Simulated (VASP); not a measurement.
Set up this calculation in VASP 6.6.1, as the native input.

```
Task                   : single point
Functional             : PBE
Potentials or basis    : VASP PAW PBE potentials, release 64 (Mn_pv, Ga_d, N)
Cutoff                 : 520 eV
k mesh                 : 3 × 3 × 3
Occupations            : gaussian, width 0.01 eV
Spin                   : collinear spin, ferromagnetic start
Starting moments       : [2.0, 0.0, 0.0, 0.0, 0.0, 0.0, 0.0, 0.0, 0.0, 0.0, 0.0, 0.0, 0.0, 0.0, 0.0, 0.0] μB
Dipole correction      : no
Further INCAR settings : ALGO = Normal; EDIFF = 1e-06; NBANDS = 90
```

The structure of MnGa7N8 (a cell with a defect) lies in POSCAR:

```
MnGa7N8
1.0
    0.0000000000      0.0000000000     -5.2430304920
   -3.2184289239      5.5744824167      0.0000000000
    6.4368578478      0.0000000000      0.0000000000
Mn Ga N
1 7 8
Direct
    0.0056820381      0.3333333333      0.1666666667
   -0.0007191357      0.8328943310      0.1657886621
   -0.0007191357      0.3342113379      0.6671056690
   -0.0007191357      0.8328943310      0.6671056690
    0.5015241330      0.1666641124      0.3333358876
    0.5015241330      0.6666717751      0.3333358876
    0.5015241330      0.1666641124      0.8333282249
    0.5006810995      0.6666666667      0.8333333333
    0.6208499391      0.3333333333      0.1666666667
    0.6239831633      0.8331018477      0.1662036953
    0.6239831633      0.3337963047      0.6668981523
    0.6239831633      0.8331018477      0.6668981523
    0.1247419738      0.1658536149      0.3341463851
    0.1247419738      0.6682927703      0.3341463851
    0.1247419738      0.1658536149      0.8317072297
    0.1241965198      0.6666666667      0.8333333333
```

The input as run:

INCAR

```
SYSTEM = MnGa7N8
ALGO = Normal
EDIFF = 1E-6
ENCUT = 520
GGA = PE
GGA_COMPAT = .False.
ISIF = 2
ISMEAR = 0
ISPIN = 2
LASPH = .True.
LCHARG = .False.
LMAXMIX = 4
LORBIT = 11
LREAL = .False.
LWAVE = .False.
MAGMOM = 2 0 0 0 0 0 0 0 0 0 0 0 0 0 0 0
NBANDS = 90
NELM = 200
PREC = Accurate
SIGMA = 0.01
```

KPOINTS

```
k-points
0
Gamma
  3 3 3
  0 0 0
```

Potentials or basis: VASP PAW PBE potentials, release 64 (Mn_pv, Ga_d, N).

The run is started by

```console
$ cat potpaw_PBE.64/Mn_pv/POTCAR potpaw_PBE.64/Ga_d/POTCAR potpaw_PBE.64/N/POTCAR > POTCAR
$ mpirun -np 1 vasp_std > vasp.out
```

Results of the run:

| Quantity | Value |
| --- | --- |
| Pressure | 0.8 GPa |
| Largest force | 0.037 eV/Å |
| Band gap on the k mesh | zero (filled and empty bands overlap) |
| Net moment | 4.00 μB per cell |
| Site moments | Mn +3.54; Ga +0.03, +0.02, +0.00 (each value once); N +0.04, +0.01, -0.02, +0.00 (each value once) μB |
| Valence electrons inside the program's atomic spheres | Mn 11.63; Ga 11.81; N 3.72, 3.73, 3.71 (each value once) |

Caveat: the k points lie up to 0.40 Å⁻¹ apart, too coarse for converged energies and pressures of a metal.

Run time: 6.3 min on 1 thread of Intel(R) Xeon(R) Processor (Emerald Rapids), with other jobs on the host, peak memory 0.45 GiB.
